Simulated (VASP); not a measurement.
# HfO2 (l.b) (Fm-3m) in VASP: a series of runs

HfO2 (l.b) is run at these levels: LDA; tasks: single point.

All numbers are computed with VASP 6.6.1; they aren't measurements. Logs are shortened: lines on timing, memory, paths and dates and some standing lists are left out, and cuts for length are marked.

## (1) The cell of the first run

It takes space group Fm-3m (No. 225, cubic). Conventional cell: a = 5.030 Å, b = 5.030 Å, c = 5.030 Å, α = 90.00°, β = 90.00°, γ = 90.00°. Hf (site symmetry m-3m) has 8 O at 2.18 Å within 2.9 Å. Within 2.9 Å of O (site symmetry -43m) lie 4 Hf at 2.18 Å and 6 O at 2.51 to 2.52 Å.

## (2) Single point, LDA

Contents of INCAR:

```
  PREC = Accurate
  ENCUT = 600
  EDIFF = 1E-6
  ISMEAR = 0
  SIGMA = 0.1
  LREAL = F
  LASPH = T
  NELM = 120
  ALGO = Normal
  ISIF = 2
  LWAVE = F
  LCHARG = T
  LELF = T
  LVHAR = T
  NBANDS = 18
  GGA_COMPAT = F
```

Contents of KPOINTS:

```
Automatic mesh
0
Gamma
  6 6 6
```

Contents of POSCAR:

```
HfO2
1.0
    0.0000000000      2.5150000000      2.5150000000
    2.5150000000      0.0000000000      2.5150000000
    2.5150000000      2.5150000000      0.0000000000
Hf O
1 2
Direct
    0.0000000000      0.0000000000      0.0000000000
    0.2500000000      0.2500000000      0.2500000000
    0.7500000000      0.7500000000      0.7500000000
```

Potentials or basis: VASP PAW LDA potentials, release 64 (Hf_pv, O).

Launch:

```console
cat potpaw_LDA.64/Hf_pv/POTCAR potpaw_LDA.64/O/POTCAR > POTCAR
mpirun -np 1 vasp_std > vasp.out
```

OUTCAR:

```text
PREC = Accurate
   ENCUT = 600
   EDIFF = 1E-6
   ISMEAR = 0
   LREAL = F
   LASPH = T
   NELM = 120
   ISIF = 2

 ion  position               nearest neighbor table
   1  0.000  0.000  0.000-   3 2.18   3 2.18   3 2.18   2 2.18   3 2.18   2 2.18   2 2.18   2 2.18

   2  0.250  0.250  0.250-   1 2.18   1 2.18   1 2.18   1 2.18
   3  0.750  0.750  0.750-   1 2.18   1 2.18   1 2.18   1 2.18

  LATTYP: Found a face centered cubic cell.
 ALAT       =     5.0300000000

  Lattice vectors:

 A1 = (   0.0000000000,   2.5150000000,   2.5150000000)
 A2 = (   2.5150000000,   0.0000000000,   2.5150000000)
 A3 = (   2.5150000000,   2.5150000000,   0.0000000000)

Analysis of symmetry for initial positions (statically):
=====================================================================
 Subroutine PRICEL returns:
 Original cell was already a primitive cell.

 Routine SETGRP: Setting up the symmetry group for a
 face centered cubic supercell.

 Subroutine GETGRP returns: Found 48 space group operations
 (whereof 48 operations were pure point group operations)
 out of a pool of 48 trial point group operations.

The static configuration has the point symmetry O_h .

Analysis of symmetry for dynamics (positions and initial velocities):
=====================================================================
 Subroutine PRICEL returns:
 Original cell was already a primitive cell.

 Routine SETGRP: Setting up the symmetry group for a
 face centered cubic supercell.

 Subroutine GETGRP returns: Found 48 space group operations
 (whereof 48 operations were pure point group operations)
 out of a pool of 48 trial point group operations.

The dynamic configuration has the point symmetry O_h .

 Subroutine INISYM returns: Found 48 space group operations
 (whereof 48 operations are pure point group operations),
 and found     1 'primitive' translations

----------------------------------------------------------------------------------------

                                     Primitive cell

  volume of cell :      31.8159

  direct lattice vectors                    reciprocal lattice vectors
     0.000000000  2.515000000  2.515000000    -0.198807157  0.198807157  0.198807157
     2.515000000  0.000000000  2.515000000     0.198807157 -0.198807157  0.198807157
     2.515000000  2.515000000  0.000000000     0.198807157  0.198807157 -0.198807157

  length of vectors
     3.556747109  3.556747109  3.556747109     0.344344097  0.344344097  0.344344097

  position of ions in fractional coordinates (direct lattice)
     0.000000000  0.000000000  0.000000000
     0.250000000  0.250000000  0.250000000
     0.750000000  0.750000000  0.750000000

  ion indices of the primitive-cell ions
   primitive index   ion index
                 1           1
                 2           2
                 3           3

----------------------------------------------------------------------------------------

 KPOINTS: Automatic mesh

Automatic generation of k-mesh.
 Grid dimensions read from file:
 generate k-points for:    6    6    6

 Generating k-lattice:

  Cartesian coordinates                     Fractional coordinates (reciprocal lattice)
    -0.033134526  0.033134526  0.033134526     0.166666667  0.000000000  0.000000000
     0.033134526 -0.033134526  0.033134526     0.000000000  0.166666667  0.000000000
     0.033134526  0.033134526 -0.033134526     0.000000000  0.000000000  0.166666667

  Length of vectors
     0.057390683  0.057390683  0.057390683

  Shift w.r.t. Gamma in fractional coordinates (k-lattice)
     0.000000000  0.000000000  0.000000000

 Subroutine IBZKPT returns following result:
 ===========================================

 Found     16 irreducible k-points:

 Following reciprocal coordinates:
            Coordinates               Weight
  0.000000  0.000000  0.000000      1.000000
  0.166667  0.000000  0.000000      8.000000
  0.333333  0.000000  0.000000      8.000000
  0.500000  0.000000  0.000000      4.000000
  0.166667  0.166667  0.000000      6.000000
  0.333333  0.166667  0.000000     24.000000
[... 8 lines left out ...]
 -0.333333  0.333333  0.166667     24.000000
 -0.333333  0.500000  0.166667     12.000000
   k-points           NKPTS =     16   k-points in BZ     NKDIM =     16   number of bands    NBANDS=     18
   number of dos      NEDOS =    301   number of ions     NIONS =      3
   total plane-waves  NPLWV =  21952
   dimension x,y,z NGX =    28 NGY =   28 NGZ =   28
   dimension x,y,z NGXF=    56 NGYF=   56 NGZF=   56
   ions per type =               1   2
   NGX,Y,Z   is equivalent  to a cutoff of  13.09, 13.09, 13.09 a.u.
   NGXF,Y,Z  is equivalent  to a cutoff of  26.17, 26.17, 26.17 a.u.
 SYSTEM =  unknown system
   PREC   = accura    normal or accurate (medium, high low for compatibility)
   ISTART =      0    job   : 0-new  1-cont  2-samecut
   ICHARG =      2    charge: 1-file 2-atom 10-const
   ISPIN  =      1    spin polarized calculation?
   LNONCOLLINEAR =      F non collinear calculations
   LSORBIT =      F    spin-orbit coupling
   LASPH  =      T    aspherical Exc in radial PAW
   ENCUT  =  600.0 eV  44.10 Ry    6.64 a.u.   7.10  7.10  7.10*2*pi/ulx,y,z
   NELM   =    120;   NELMIN=  2; NELMDL= -5     # of ELM steps
   EDIFF  = 0.1E-05   stopping-criterion for ELM
   LREAL  =      F    real-space projection
   EDIFFG = 0.1E-04   stopping-criterion for IOM
   NSW    =      0    number of steps for IOM
   IBRION =     -1    ionic relax: 0-MD 1-quasi-New 2-CG
   NFREE  =      0    steps in history (QN), initial steepest desc. (CG)
   ISIF   =      2    stress and relaxation
   ISYM   =      2    0-nonsym 1-usesym 2-fastsym
   POTIM  = 0.5000    time-step for ionic-motion
   TEBEG  =    0.0;   TEEND  =   0.0 temperature during run
   PSTRESS=    0.0 pullay stress
   NELECT =      22.0000    total number of electrons
   NUPDOWN=      -1.0000    fix difference up-down
   EMIN   =  10.00;   EMAX   =-10.00  energy-range for DOS
   EFERMI =   0.00;   METHOD = LEGACY
   ISMEAR =     0;   SIGMA  =   0.10  broadening in eV -4-tet -1-fermi 0-gaus
   EFERMI_NEDOS =   21; number of points for ismear=-14 and -15
   IALGO  =     38    algorithm
   IMIX   =      4    mixing-type and parameters
     AMIX     =   0.40;   BMIX     =  1.00
     AMIX_MAG =   1.60;   BMIX_MAG =  1.00
  volume/ion in A,a.u.               =      10.61        71.57
  Fermi-wavevector in a.u.,A,eV,Ry     =   1.447664  2.735688 28.514147  2.095731
  Thomas-Fermi vector in A             =   2.565593
   LORBIT       =      0    0 simple, 1 ext, 2 COOP (PROOUT), +10 PAW based schemes
   GGA     = CA    functional components
   LHFCALC =     F    Hartree Fock is set to
   AEXX    =    0.0000 exact exchange contribution
   IVDW    =     0    specifies the selected vdW correction
   LEPSILON=     F    determine dielectric tensor
   LRPA    =     F    only Hartree local field effects (RPA)
 non-spin polarized calculation
 Gauss-broadening in eV      SIGMA  =   0.10
  energy-cutoff  :      600.00
  volume of cell :       31.82
 maximum number of plane-waves:      1073
   NGX = 15   NGY = 15   NGZ = 15

 number of electron      21.9999995 magnetization

 Free energy of the ion-electron system (eV)
  ---------------------------------------------------
  ext. energy  EPLUGINS =         0.00000000
  ---------------------------------------------------
  free energy    TOTEN  =       -33.05572117 eV

  energy without entropy =      -33.05572117  energy(sigma->0) =      -33.05572117

 E-fermi :   4.7311     XC(G=0): -12.4371

 val. band max:        4.2617336654   @ k =   0.5000   0.5000   0.0000
 cond. band min:       7.9195725303   @ k =   0.5000   0.5000   0.0000
 fundamental gap:      3.6578388649
 Fermi energy:         4.7311126028

 k-point     1 :       0.0000    0.0000    0.0000
  band No.  band energies     occupation
      1     -25.1252      2.00000
      2     -25.1252      2.00000
      3     -25.1252      2.00000
      4     -14.3624      2.00000
      5     -11.0789      2.00000
      6      -1.2940      2.00000
[... 10 lines left out ...]
     17      14.9296      0.00000
     18      17.0038      0.00000

 k-point     2 :       0.1667    0.0000    0.0000
  band No.  band energies     occupation
      1     -25.2582      2.00000
      2     -25.1397      2.00000
      3     -25.1397      2.00000
      4     -13.9733      2.00000
      5     -11.3922      2.00000
      6      -1.0252      2.00000
[... 10 lines left out ...]
     17      14.4704      0.00000
     18      16.9922      0.00000

 k-point     3 :       0.3333    0.0000    0.0000
  band No.  band energies     occupation
      1     -25.5072      2.00000
      2     -25.1685      2.00000
      3     -25.1685      2.00000
      4     -13.2648      2.00000
      5     -11.8029      2.00000
      6      -0.4851      2.00000
[... 10 lines left out ...]
     17      13.9245      0.00000
     18      16.4991      0.00000

 k-point     4 :       0.5000    0.0000    0.0000
  band No.  band energies     occupation
      1     -25.6243      2.00000
      2     -25.1828      2.00000
      3     -25.1828      2.00000
      4     -13.0511      2.00000
      5     -11.7986      2.00000
      6      -0.2384      2.00000
[... 10 lines left out ...]
     17      13.8302      0.00000
     18      16.8453      0.00000

 k-point     5 :       0.1667    0.1667    0.0000
  band No.  band energies     occupation
      1     -25.2685      2.00000
      2     -25.1613      2.00000
      3     -25.1613      2.00000
      4     -13.8284      2.00000
      5     -11.5016      2.00000
      6      -0.9708      2.00000
[... 10 lines left out ...]
     17      14.3216      0.00000
     18      16.9859      0.00000

 k-point     6 :       0.3333    0.1667    0.0000
  band No.  band energies     occupation
      1     -25.4489      2.00000
      2     -25.2054      2.00000
      3     -25.1936      2.00000
      4     -13.1625      2.00000
      5     -11.9044      2.00000
      6      -0.5677      2.00000
[... 10 lines left out ...]
     17      14.1732      0.00000
     18      16.9690      0.00000

 k-point     7 :       0.5000    0.1667    0.0000
  band No.  band energies     occupation
      1     -25.5764      2.00000
      2     -25.2651      2.00000
      3     -25.2044      2.00000
      4     -12.7992      2.00000
      5     -11.9572      2.00000
      6      -0.6717      2.00000
[... 10 lines left out ...]
     17      14.6651      0.00000
     18      16.9337      0.00000

 k-point     8 :      -0.3333    0.1667    0.0000
  band No.  band energies     occupation
      1     -25.5358      2.00000
      2     -25.2789      2.00000
      3     -25.1831      2.00000
      4     -12.8653      2.00000
      5     -11.9753      2.00000
      6      -0.7532      2.00000
[... 10 lines left out ...]
     17      14.7989      0.00000
     18      16.9035      0.00000

 k-point     9 :      -0.1667    0.1667    0.0000
  band No.  band energies     occupation
      1     -25.3825      2.00000
      2     -25.2135      2.00000
      3     -25.1507      2.00000
      4     -13.4427      2.00000
      5     -11.7432      2.00000
      6      -0.9029      2.00000
[... 10 lines left out ...]
     17      14.2571      0.00000
     18      16.9768      0.00000

 k-point    10 :       0.3333    0.3333    0.0000
  band No.  band energies     occupation
      1     -25.5305      2.00000
      2     -25.2329      2.00000
      3     -25.2329      2.00000
      4     -12.6504      2.00000
      5     -12.1982      2.00000
      6      -1.2563      2.00000
[... 10 lines left out ...]
     17      13.8766      0.00000
     18      16.9908      0.00000

 k-point    11 :       0.5000    0.3333    0.0000
  band No.  band energies     occupation
      1     -25.5849      2.00000
      2     -25.3125      2.00000
      3     -25.2471      2.00000
      4     -12.4030      2.00000
      5     -12.1613      2.00000
      6      -1.8492      2.00000
[... 10 lines left out ...]
     17      16.0293      0.00000
     18      16.9924      0.00000

 k-point    12 :      -0.3333    0.3333    0.0000
  band No.  band energies     occupation
      1     -25.4795      2.00000
      2     -25.4475      2.00000
      3     -25.2224      2.00000
      4     -12.4408      2.00000
      5     -12.1157      2.00000
      6      -1.3452      2.00000
[... 10 lines left out ...]
     17      16.1990      0.00000
     18      16.9764      0.00000

 k-point    13 :       0.5000    0.5000    0.0000
  band No.  band energies     occupation
      1     -25.6511      2.00000
      2     -25.2683      2.00000
      3     -25.2683      2.00000
      4     -12.4958      2.00000
      5     -11.9666      2.00000
      6      -2.4690      2.00000
[... 10 lines left out ...]
     17      16.9857      0.00000
     18      17.6348      0.00000

 k-point    14 :       0.5000    0.3333    0.1667
  band No.  band energies     occupation
      1     -25.5156      2.00000
      2     -25.3166      2.00000
      3     -25.2171      2.00000
      4     -12.5856      2.00000
      5     -12.1679      2.00000
      6      -0.9063      2.00000
[... 10 lines left out ...]
     17      15.2151      0.00000
     18      16.9826      0.00000

 k-point    15 :      -0.3333    0.3333    0.1667
  band No.  band energies     occupation
      1     -25.5154      2.00000
      2     -25.3960      2.00000
      3     -25.2380      2.00000
      4     -12.4365      2.00000
      5     -12.1204      2.00000
      6      -0.8931      2.00000
[... 10 lines left out ...]
     17      16.0158      0.00000
     18      16.9751      0.00000

 k-point    16 :      -0.3333    0.5000    0.1667
  band No.  band energies     occupation
      1     -25.5587      2.00000
      2     -25.3675      2.00000
      3     -25.2704      2.00000
      4     -12.3578      2.00000
      5     -12.0935      2.00000
      6      -1.8293      2.00000
[... 10 lines left out ...]
     17      16.9813      0.00000
     18      17.3208      0.00000

------------------------ aborting loop because EDIFF is reached ----------------------------------------

  FORCE on cell =-STRESS in cart. coord.  units (eV):
  Direction    XX          YY          ZZ          XY          YZ          ZX
  --------------------------------------------------------------------------------------
  -------------------------------------------------------------------------------------
  Total       -1.6110840     -1.6110840     -1.6110840      0.0000000     -0.0000000      0.0000000
  in kB      -81.1306234    -81.1306234    -81.1306234      0.0000000     -0.0000000      0.0000000
  external PRESSURE =     -81.1306234 kB  Pullay stress =       0.0000000 kB

 VOLUME and BASIS-vectors are now :
 -----------------------------------------------------------------------------
  energy-cutoff  :      600.00
  volume of cell :       31.82
      direct lattice vectors                 reciprocal lattice vectors
     0.000000000  2.515000000  2.515000000    -0.198807157  0.198807157  0.198807157
     2.515000000  0.000000000  2.515000000     0.198807157 -0.198807157  0.198807157
     2.515000000  2.515000000  0.000000000     0.198807157  0.198807157 -0.198807157

 POSITION                                       TOTAL-FORCE (eV/Angst)
 -----------------------------------------------------------------------------------
      0.00000      0.00000      0.00000         0.000000     -0.000000     -0.000000
      1.25750      1.25750      1.25750        -0.000000     -0.000000     -0.000000
      3.77250      3.77250      3.77250         0.000000      0.000000      0.000000
 -----------------------------------------------------------------------------------
    total drift:                                0.000000      0.000000      0.000000

  FREE ENERGIE OF THE ION-ELECTRON SYSTEM (eV)
  ---------------------------------------------------
  free  energy   TOTEN  =       -33.0557211733 eV

  energy  without entropy=      -33.0557211733  energy(sigma->0) =      -33.05572117
```

Wall time 10 s (1 thread of Intel Xeon Platinum 8488C (Sapphire Rapids), shared host); peak memory 0.15 GiB.

Results:

* Free energy: -33.0557 eV
* Pressure: -8.1 GPa
* Band gap on the k mesh: 3.66 eV, direct

Caveat: spin-orbit coupling is left out, which moves the levels of the heavy elements. As with any semilocal functional, this LDA gap is likely too small.

## (3) Single point, LDA

This run uses another cell than the first one, of 10.43 Å³/atom, 0.983 times its volume.

Contents of INCAR:

```
PREC = Accurate
ENCUT = 600
EDIFF = 1E-6
ISMEAR = 0
SIGMA = 0.02
LREAL = False
LASPH = True
NELM = 120
ALGO = Normal
ISIF = 2
LWAVE = False
LCHARG = False
GGA = CA
NBANDS = 18
GGA_COMPAT = False
```

Contents of KPOINTS:

```
regular mesh
0
Gamma
  8 8 8
```

Contents of POSCAR:

```
HfO2
1.0
    0.0000000000      2.5008846597      2.5008846597
    2.5008846597      0.0000000000      2.5008846597
    2.5008846597      2.5008846597      0.0000000000
Hf O
1 2
Direct
    0.0000000000      0.0000000000      0.0000000000
    0.2500000000      0.2500000000      0.2500000000
    0.7500000000      0.7500000000      0.7500000000
```

Potentials or basis: VASP PAW LDA potentials, release 64 (Hf_pv, O).

Launch:

```console
cat potpaw_LDA.64/Hf_pv/POTCAR potpaw_LDA.64/O/POTCAR > POTCAR
mpirun -np 1 vasp_std > vasp.out
```

OUTCAR:

```text
PREC = Accurate
   ENCUT = 600
   EDIFF = 1E-6
   ISMEAR = 0
   LREAL = False
   LASPH = True
   NELM = 120
   ISIF = 2
   GGA = CA

 ion  position               nearest neighbor table
   1  0.000  0.000  0.000-   3 2.17   3 2.17   3 2.17   2 2.17   2 2.17   2 2.17   3 2.17   2 2.17

   2  0.250  0.250  0.250-   1 2.17   1 2.17   1 2.17   1 2.17
   3  0.750  0.750  0.750-   1 2.17   1 2.17   1 2.17   1 2.17

  LATTYP: Found a face centered cubic cell.
 ALAT       =     5.0017693194

  Lattice vectors:

[... 677 lines left out ...]
      6      -0.6922      2.00000
[... 10 lines left out ...]
     17      15.4352      0.00000
     18      17.2191      0.00000

 [... further k-points ...]
[... 5 lines left out ...]
  --------------------------------------------------------------------------------------
  -------------------------------------------------------------------------------------
  Total       -0.7103048     -0.7103048     -0.7103048      0.0000000      0.0000000     -0.0000000
  in kB      -36.3784615    -36.3784615    -36.3784615      0.0000000      0.0000000     -0.0000000
  external PRESSURE =     -36.3784615 kB  Pullay stress =       0.0000000 kB

 VOLUME and BASIS-vectors are now :
 -----------------------------------------------------------------------------
  energy-cutoff  :      600.00
  volume of cell :       31.28
      direct lattice vectors                 reciprocal lattice vectors
     0.000000000  2.500884660  2.500884660    -0.199929252  0.199929252  0.199929252
     2.500884660  0.000000000  2.500884660     0.199929252 -0.199929252  0.199929252
     2.500884660  2.500884660  0.000000000     0.199929252  0.199929252 -0.199929252

 POSITION                                       TOTAL-FORCE (eV/Angst)
 -----------------------------------------------------------------------------------
      0.00000      0.00000      0.00000         0.000000      0.000000      0.000000
      1.25044      1.25044      1.25044         0.000000      0.000000      0.000000
      3.75133      3.75133      3.75133        -0.000000     -0.000000     -0.000000
 -----------------------------------------------------------------------------------
    total drift:                                0.000000      0.000000      0.000000

  FREE ENERGIE OF THE ION-ELECTRON SYSTEM (eV)
  ---------------------------------------------------
  free  energy   TOTEN  =       -33.0737763648 eV

  energy  without entropy=      -33.0737763648  energy(sigma->0) =      -33.07377636
```

stdout:

```text
POSCAR found type information on POSCAR HfO
 POSCAR found :  2 types and       3 ions
 scaLAPACK will be used
 LDA part: xc-table for (Slater(with rela. corr.)+CA(PZ))
 , standard interpolation
 POSCAR, INCAR and KPOINTS ok, starting setup
 FFT: planning ... GRIDC
 FFT: planning ... GRID_SOFT
 FFT: planning ... GRID
 WAVECAR not read
 entering main loop
```

Wall time 16 s (1 thread of Intel Xeon Platinum 8488C (Sapphire Rapids), shared host); peak memory 0.15 GiB.

What came out:

- Free energy: -33.0738 eV
- Pressure: -3.6 GPa
- Band gap on the k mesh: 3.70 eV, direct

Caveat: spin-orbit coupling is left out, which moves the levels of the heavy elements.
